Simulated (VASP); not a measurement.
# In3GaP4 (P-43m) in VASP: a series of runs

Runs on In3GaP4. Level: r2SCAN. Tasks: single point.

All numbers are computed with VASP 6.6.1; they aren't measurements. Logs are shortened: lines on timing, memory, paths and dates and some standing lists are left out, and cuts for length are marked.

**1. The cell of the first run**

Symmetry: P-43m, No. 215, cubic system. Conventional cell: a = 5.792 Å, b = 5.792 Å, c = 5.792 Å, α = 90.00°, β = 90.00°, γ = 90.00°. Ga (site symmetry -43m) has 4 P at 2.40 Å within 3.2 Å. P (site symmetry 3m) has 1 Ga at 2.40 Å and 3 In at 2.55 Å within 3.2 Å. In (site symmetry -42m) has 4 P at 2.55 Å within 3.4 Å.

**2. Single point, r2SCAN**

The input, POSCAR:

```
In3GaP4
1.0
    5.7923851571      0.0000000000      0.0000000000
    0.0000000000      5.7923851571      0.0000000000
    0.0000000000      0.0000000000      5.7923851571
Ga P In
1 4 3
Direct
    0.0000000000      0.0000000000      0.0000000000
    0.2388565405      0.2388565405      0.2388565405
    0.7611434595      0.7611434595      0.2388565405
    0.7611434595      0.2388565405      0.7611434595
    0.2388565405      0.7611434595      0.7611434595
    0.5000000000      0.5000000000      0.0000000000
    0.5000000000      0.0000000000      0.5000000000
    0.0000000000      0.5000000000      0.5000000000
```

The input, INCAR.step1:

```
SYSTEM = In3GaP4
ALGO = Normal
EDIFF = 1E-4
ENCUT = 520
GGA = PE
ISMEAR = 0
LASPH = .True.
LCHARG = .False.
LREAL = .False.
LWAVE = .True.
NBANDS = 46
NELM = 100
PREC = Accurate
SIGMA = 0.01
```

The input, INCAR.step2:

```
SYSTEM = In3GaP4
ALGO = Normal
EDIFF = 1E-7
ENCUT = 520
ISIF = 2
ISMEAR = 0
ISTART = 1
LASPH = .True.
LCHARG = .True.
LELF = .True.
LMIXTAU = .True.
LREAL = .False.
LVHAR = .True.
LWAVE = .False.
METAGGA = R2SCAN
NBANDS = 46
NELM = 100
PREC = Accurate
SIGMA = 0.01
```

The input, KPOINTS:

```
k-points
0
Gamma
  4 4 4
  0 0 0
```

Potentials or basis: VASP PAW PBE potentials, release 64 (Ga_d, P, In_d).

Run with:

```bash
$ cat potpaw_PBE.64/Ga_d/POTCAR potpaw_PBE.64/P/POTCAR potpaw_PBE.64/In_d/POTCAR > POTCAR
$ cp INCAR.step1 INCAR
$ mpirun -np 1 vasp_std > vasp.out
$ cp INCAR.step2 INCAR
$ mpirun -np 1 vasp_std > vasp.out
```

OUTCAR:

```text
SYSTEM = In3GaP4
   EDIFF = 1E-7
   ENCUT = 520
   ISIF = 2
   ISMEAR = 0
   ISTART = 1
   LASPH = .True.
   LREAL = .False.
   METAGGA = R2SCAN
   NELM = 100
   PREC = Accurate

 ion  position               nearest neighbor table
   1  0.000  0.000  0.000-   2 2.40   3 2.40   4 2.40   5 2.40
   2  0.239  0.239  0.239-   1 2.40   6 2.55   7 2.55   8 2.55
   3  0.761  0.761  0.239-   1 2.40   6 2.55   7 2.55   8 2.55
   4  0.761  0.239  0.761-   1 2.40   6 2.55   7 2.55   8 2.55
   5  0.239  0.761  0.761-   1 2.40   6 2.55   7 2.55   8 2.55
   6  0.500  0.500  0.000-   2 2.55   3 2.55   4 2.55   5 2.55
   7  0.500  0.000  0.500-   2 2.55   3 2.55   4 2.55   5 2.55
   8  0.000  0.500  0.500-   2 2.55   3 2.55   4 2.55   5 2.55

  LATTYP: Found a simple cubic cell.
 ALAT       =     5.7923851571

  Lattice vectors:

 A1 = (   5.7923851571,   0.0000000000,   0.0000000000)
 A2 = (   0.0000000000,   5.7923851571,   0.0000000000)
 A3 = (   0.0000000000,   0.0000000000,   5.7923851571)

Analysis of symmetry for initial positions (statically):
=====================================================================
 Subroutine PRICEL returns:
 Original cell was already a primitive cell.

 Routine SETGRP: Setting up the symmetry group for a
 simple cubic supercell.

 Subroutine GETGRP returns: Found 24 space group operations
 (whereof 24 operations were pure point group operations)
 out of a pool of 48 trial point group operations.

The static configuration has the point symmetry T_d .

Analysis of symmetry for dynamics (positions and initial velocities):
=====================================================================
 Subroutine PRICEL returns:
 Original cell was already a primitive cell.

 Routine SETGRP: Setting up the symmetry group for a
 simple cubic supercell.

 Subroutine GETGRP returns: Found 24 space group operations
 (whereof 24 operations were pure point group operations)
 out of a pool of 48 trial point group operations.

The dynamic configuration has the point symmetry T_d .

 Subroutine INISYM returns: Found 24 space group operations
 (whereof 24 operations are pure point group operations),
 and found     1 'primitive' translations

----------------------------------------------------------------------------------------

                                     Primitive cell

  volume of cell :     194.3445

  direct lattice vectors                    reciprocal lattice vectors
     5.792385157  0.000000000  0.000000000     0.172640453  0.000000000  0.000000000
     0.000000000  5.792385157  0.000000000     0.000000000  0.172640453  0.000000000
     0.000000000  0.000000000  5.792385157     0.000000000  0.000000000  0.172640453

  length of vectors
     5.792385157  5.792385157  5.792385157     0.172640453  0.172640453  0.172640453

  position of ions in fractional coordinates (direct lattice)
     0.000000000  0.000000000  0.000000000
     0.238856541  0.238856541  0.238856541
     0.761143459  0.761143459  0.238856541
     0.761143459  0.238856541  0.761143459
     0.238856541  0.761143459  0.761143459
     0.500000000  0.500000000  0.000000000
     0.500000000  0.000000000  0.500000000
     0.000000000  0.500000000  0.500000000

  ion indices of the primitive-cell ions
   primitive index   ion index
                 1           1
                 2           2
                 3           3
                 4           4
                 5           5
                 6           6
                 7           7
                 8           8

----------------------------------------------------------------------------------------

 KPOINTS: k-points

Automatic generation of k-mesh.
 Grid dimensions read from file:
 generate k-points for:    4    4    4

 Generating k-lattice:

  Cartesian coordinates                     Fractional coordinates (reciprocal lattice)
     0.043160113  0.000000000  0.000000000     0.250000000  0.000000000  0.000000000
     0.000000000  0.043160113  0.000000000     0.000000000  0.250000000  0.000000000
     0.000000000  0.000000000  0.043160113     0.000000000  0.000000000  0.250000000

  Length of vectors
     0.043160113  0.043160113  0.043160113

  Shift w.r.t. Gamma in fractional coordinates (k-lattice)
     0.000000000  0.000000000  0.000000000

 Subroutine IBZKPT returns following result:
 ===========================================

 Found     10 irreducible k-points:

 Following reciprocal coordinates:
            Coordinates               Weight
  0.000000  0.000000  0.000000      1.000000
  0.250000  0.000000  0.000000      6.000000
  0.500000  0.000000  0.000000      3.000000
  0.250000  0.250000  0.000000     12.000000
  0.500000  0.250000  0.000000     12.000000
  0.500000  0.500000  0.000000      3.000000
  0.250000  0.250000  0.250000      8.000000
  0.500000  0.250000  0.250000     12.000000
  0.500000  0.500000  0.250000      6.000000
  0.500000  0.500000  0.500000      1.000000
   k-points           NKPTS =     10   k-points in BZ     NKDIM =     10   number of bands    NBANDS=     46
   number of dos      NEDOS =    301   number of ions     NIONS =      8
   total plane-waves  NPLWV = 110592
   dimension x,y,z NGX =    48 NGY =   48 NGZ =   48
   dimension x,y,z NGXF=    96 NGYF=   96 NGZF=   96
   ions per type =               1   4   3
   NGX,Y,Z   is equivalent  to a cutoff of  13.78, 13.78, 13.78 a.u.
   NGXF,Y,Z  is equivalent  to a cutoff of  27.55, 27.55, 27.55 a.u.
 SYSTEM =  In3GaP4
   PREC   = accura    normal or accurate (medium, high low for compatibility)
   ISTART =      1    job   : 0-new  1-cont  2-samecut
   ICHARG =      0    charge: 1-file 2-atom 10-const
   ISPIN  =      1    spin polarized calculation?
   LNONCOLLINEAR =      F non collinear calculations
   LSORBIT =      F    spin-orbit coupling
   LASPH  =      T    aspherical Exc in radial PAW
   ENCUT  =  520.0 eV  38.22 Ry    6.18 a.u.  10.77 10.77 10.77*2*pi/ulx,y,z
   NELM   =    100;   NELMIN=  2; NELMDL=  0     # of ELM steps
   EDIFF  = 0.1E-06   stopping-criterion for ELM
   LREAL  =      F    real-space projection
   EDIFFG = 0.1E-05   stopping-criterion for IOM
   NSW    =      0    number of steps for IOM
   IBRION =     -1    ionic relax: 0-MD 1-quasi-New 2-CG
   NFREE  =      0    steps in history (QN), initial steepest desc. (CG)
   ISIF   =      2    stress and relaxation
   ISYM   =      2    0-nonsym 1-usesym 2-fastsym
   POTIM  = 0.5000    time-step for ionic-motion
   TEBEG  =    0.0;   TEEND  =   0.0 temperature during run
   PSTRESS=    0.0 pullay stress
   NELECT =      72.0000    total number of electrons
   NUPDOWN=      -1.0000    fix difference up-down
   EMIN   =  10.00;   EMAX   =-10.00  energy-range for DOS
   EFERMI =   0.00;   METHOD = LEGACY
   ISMEAR =     0;   SIGMA  =   0.01  broadening in eV -4-tet -1-fermi 0-gaus
   EFERMI_NEDOS =   21; number of points for ismear=-14 and -15
   IALGO  =     38    algorithm
   IMIX   =      4    mixing-type and parameters
     AMIX     =   0.40;   BMIX     =  1.00
     AMIX_MAG =   1.60;   BMIX_MAG =  1.00
  volume/ion in A,a.u.               =      24.29       163.94
  Fermi-wavevector in a.u.,A,eV,Ry     =   1.175786  2.221913 18.809679  1.382472
  Thomas-Fermi vector in A             =   2.312161
   LORBIT       =      0    0 simple, 1 ext, 2 COOP (PROOUT), +10 PAW based schemes
   METAGGA = R2SCAN    functional components
   LHFCALC =     F    Hartree Fock is set to
   AEXX    =    0.0000 exact exchange contribution
   IVDW    =     0    specifies the selected vdW correction
   LEPSILON=     F    determine dielectric tensor
   LRPA    =     F    only Hartree local field effects (RPA)
 non-spin polarized calculation
 Gauss-broadening in eV      SIGMA  =   0.01
  energy-cutoff  :      520.00
  volume of cell :      194.34
 maximum number of plane-waves:      5248
 NGX is ok and might be reduce to    48
   NGX = 21   NGY = 21   NGZ = 21

 number of electron      72.0000000 magnetization

 Free energy of the ion-electron system (eV)
  ---------------------------------------------------
  ext. energy  EPLUGINS =         0.00000000
  ---------------------------------------------------
  free energy    TOTEN  =      -118.20155656 eV

  energy without entropy =     -118.20155656  energy(sigma->0) =     -118.20155656

 E-fermi :   4.7804     XC(G=0):  -9.9606

 val. band max:        4.7321773870   @ k =   0.0000   0.0000   0.0000
 cond. band min:       5.9508501509   @ k =   0.0000   0.0000   0.0000
 fundamental gap:      1.2186727638
 Fermi energy:         4.7804328091

 k-point     1 :       0.0000    0.0000    0.0000
  band No.  band energies     occupation
      1     -10.3039      2.00000
      2     -10.3039      2.00000
      3     -10.3039      2.00000
      4     -10.1880      2.00000
      5     -10.1880      2.00000
      6     -10.0064      2.00000
[... 38 lines left out ...]
     45       9.1527      0.00000
     46       9.1527      0.00000

 k-point     2 :       0.2500    0.0000    0.0000
  band No.  band energies     occupation
      1     -10.3000      2.00000
      2     -10.2999      2.00000
      3     -10.2999      2.00000
      4     -10.1876      2.00000
      5     -10.1872      2.00000
      6     -10.0033      2.00000
[... 38 lines left out ...]
     45       9.9555      0.00000
     46       9.9555      0.00000

 k-point     3 :       0.5000    0.0000    0.0000
  band No.  band energies     occupation
      1     -10.2961      2.00000
      2     -10.2959      2.00000
      3     -10.2959      2.00000
      4     -10.1871      2.00000
      5     -10.1864      2.00000
      6      -9.9992      2.00000
[... 38 lines left out ...]
     45      10.7451      0.00000
     46      10.7451      0.00000

 k-point     4 :       0.2500    0.2500    0.0000
  band No.  band energies     occupation
      1     -10.2980      2.00000
      2     -10.2974      2.00000
      3     -10.2964      2.00000
      4     -10.1874      2.00000
      5     -10.1867      2.00000
      6     -10.0111      2.00000
[... 38 lines left out ...]
     45       9.6032      0.00000
     46      10.3169      0.00000

 k-point     5 :       0.5000    0.2500    0.0000
  band No.  band energies     occupation
      1     -10.2960      2.00000
      2     -10.2939      2.00000
      3     -10.2938      2.00000
      4     -10.1874      2.00000
      5     -10.1860      2.00000
      6     -10.0114      2.00000
[... 38 lines left out ...]
     45      10.3089      0.00000
     46      10.4838      0.00000

 k-point     6 :       0.5000    0.5000    0.0000
  band No.  band energies     occupation
      1     -10.2957      2.00000
      2     -10.2917      2.00000
      3     -10.2917      2.00000
      4     -10.1878      2.00000
      5     -10.1855      2.00000
      6     -10.0169      2.00000
[... 38 lines left out ...]
     45      10.6275      0.00000
     46      10.6288      0.00000

 k-point     7 :       0.2500    0.2500    0.2500
  band No.  band energies     occupation
      1     -10.2962      2.00000
      2     -10.2962      2.00000
      3     -10.2948      2.00000
      4     -10.1869      2.00000
      5     -10.1869      2.00000
      6     -10.0192      2.00000
[... 38 lines left out ...]
     45       9.9097      0.00000
     46      10.3623      0.00000

 k-point     8 :       0.5000    0.2500    0.2500
  band No.  band energies     occupation
      1     -10.2949      2.00000
      2     -10.2943      2.00000
      3     -10.2933      2.00000
      4     -10.1873      2.00000
      5     -10.1865      2.00000
      6     -10.0210      2.00000
[... 38 lines left out ...]
     45      10.6018      0.00000
     46      10.8349      0.00000

 k-point     9 :       0.5000    0.5000    0.2500
  band No.  band energies     occupation
      1     -10.2951      2.00000
      2     -10.2931      2.00000
      3     -10.2931      2.00000
      4     -10.1877      2.00000
      5     -10.1866      2.00000
      6     -10.0270      2.00000
[... 38 lines left out ...]
     45      10.1118      0.00000
     46      10.2347      0.00000

 k-point    10 :       0.5000    0.5000    0.5000
  band No.  band energies     occupation
      1     -10.2945      2.00000
      2     -10.2945      2.00000
      3     -10.2945      2.00000
      4     -10.1876      2.00000
      5     -10.1876      2.00000
      6     -10.0362      2.00000
[... 38 lines left out ...]
     45       9.7430      0.00000
     46      10.1589      0.00000

------------------------ aborting loop because EDIFF is reached ----------------------------------------

  FORCE on cell =-STRESS in cart. coord.  units (eV):
  Direction    XX          YY          ZZ          XY          YZ          ZX
  --------------------------------------------------------------------------------------
  -------------------------------------------------------------------------------------
  Total       -0.1204849     -0.1204849     -0.1204849     -0.0000000     -0.0000000      0.0000000
  in kB       -0.9932783     -0.9932783     -0.9932783     -0.0000000     -0.0000000      0.0000000
  external PRESSURE =      -0.9932783 kB  Pullay stress =       0.0000000 kB

 VOLUME and BASIS-vectors are now :
 -----------------------------------------------------------------------------
  energy-cutoff  :      520.00
  volume of cell :      194.34
      direct lattice vectors                 reciprocal lattice vectors
     5.792385157  0.000000000  0.000000000     0.172640453  0.000000000  0.000000000
     0.000000000  5.792385157  0.000000000     0.000000000  0.172640453  0.000000000
     0.000000000  0.000000000  5.792385157     0.000000000  0.000000000  0.172640453

 POSITION                                       TOTAL-FORCE (eV/Angst)
 -----------------------------------------------------------------------------------
      0.00000      0.00000      0.00000        -0.000000     -0.000000     -0.000000
      1.38355      1.38355      1.38355         0.004224      0.004224      0.004224
      4.40884      4.40884      1.38355        -0.004224     -0.004224      0.004224
      4.40884      1.38355      4.40884        -0.004224      0.004224     -0.004224
      1.38355      4.40884      4.40884         0.004224     -0.004224     -0.004224
      2.89619      2.89619      0.00000        -0.000000     -0.000000     -0.000000
      2.89619      0.00000      2.89619        -0.000000     -0.000000     -0.000000
      0.00000      2.89619      2.89619        -0.000000     -0.000000     -0.000000
 -----------------------------------------------------------------------------------
    total drift:                               -0.000000     -0.000000      0.000000

  FREE ENERGIE OF THE ION-ELECTRON SYSTEM (eV)
  ---------------------------------------------------
  free  energy   TOTEN  =      -118.2015565642 eV

  energy  without entropy=     -118.2015565642  energy(sigma->0) =     -118.20155656
```

Wall time 3.5 min (1 thread of Intel Xeon 6975P-C (Granite Rapids), shared host); peak memory 0.4 GiB.

Results:

- Free energy: -118.2016 eV
- Pressure: -0.1 GPa
- Largest force: 0.007 eV/Å
- Band gap on the k mesh: 1.22 eV

Forces on the atoms (eV/Å):
```
Ga   0.000  0.000  0.000
P    0.004  0.004  0.004
P   -0.004 -0.004  0.004
P   -0.004  0.004 -0.004
P    0.004 -0.004 -0.004
In   0.000  0.000  0.000
In   0.000  0.000  0.000
In   0.000  0.000  0.000
```

Caveat: the PAW data sets were made with another functional, which shifts forces and pressure a little; spin-orbit coupling is left out, which moves the levels of the heavy elements. A k mesh can miss the band edges.

[end of part 1 of 2]
